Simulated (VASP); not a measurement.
Pb, 1 atom in the cell. The structure is cubic, space group Fm-3m (No. 225). Conventional cell: a = 4.978 Å, b = 4.978 Å, c = 4.978 Å, α = 90.00°, β = 90.00°, γ = 90.00°. Within 4.6 Å of Pb (site symmetry m-3m) lie 12 Pb at 3.52 Å. 

* Program: VASP 6.6.1
* Task: single point
* Functional: LDA
* Potentials or basis: VASP PAW LDA potentials, release 64 (Pb_d)
* Cutoff: 500 eV
* k mesh: 18 × 18 × 18
* Occupations: gaussian, width 0.1 eV
* Spin: no spin polarisation
* Dipole correction: no
* Further INCAR settings: ALGO = Normal; EDIFF = 1e-06; NBANDS = 13

Potentials or basis: VASP PAW LDA potentials, release 64 (Pb_d).

Launch:

```sh
$ cat potpaw_LDA.64/Pb_d/POTCAR > POTCAR
$ mpirun -np 1 vasp_std > vasp.out
```

Hardware: 1 thread of Intel(R) Xeon(R) Platinum 8375C CPU @ 2.90GHz (Ice Lake), with other jobs on the host.

Question: Estimate the wall time of this run.

Answer: Run time: 46 s on 1 thread of Intel(R) Xeon(R) Platinum 8375C CPU @ 2.90GHz (Ice Lake), with other jobs on the host, peak memory 0.19 GiB. Counts: scf iterations 10, k points 195.
